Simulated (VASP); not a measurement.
Input of a VASP 6.6.1 run:

File INCAR:

```
ALGO = Normal
EDIFF = 1E-8
ENCUT = 600
GGA_COMPAT = F
IBRION = 8
ISIF = 2
ISMEAR = 0
LASPH = T
LCHARG = F
LEPSILON = T
LREAL = F
LWAVE = F
NELM = 120
NSW = 1
PREC = Accurate
SIGMA = 0.01
```

KPOINTS

```
k-points
0
Gamma
  12 12 12
```

File POSCAR:

```
C
1.0
    0.0000000000      1.7658688032      1.7658688032
    1.7658688032      0.0000000000      1.7658688032
    1.7658688032      1.7658688032      0.0000000000
C
2
Direct
    0.0000000000      0.0000000000      0.0000000000
    0.2500000000      0.2500000000      0.2500000000
```

Potentials or basis: VASP PAW LDA potentials, release 64 (C).

Run with:

```console
$ cat potpaw_LDA.64/C/POTCAR > POTCAR
$ mpirun -np 1 vasp_std > vasp.out
```

(1) What does it give for the electronic dielectric tensor (diagonal)?

(2) Predict the Born charges (mean of the diagonal).

(3) Estimate the highest phonon frequency at Γ.

Results:

(1) 5.76.

(2) C +0.00 e.

(3) 1327 cm⁻¹.

The LDA phonon run behind this took 2 min on one MPI rank of Intel Xeon 8481C. The host was shared, so the time is rough.
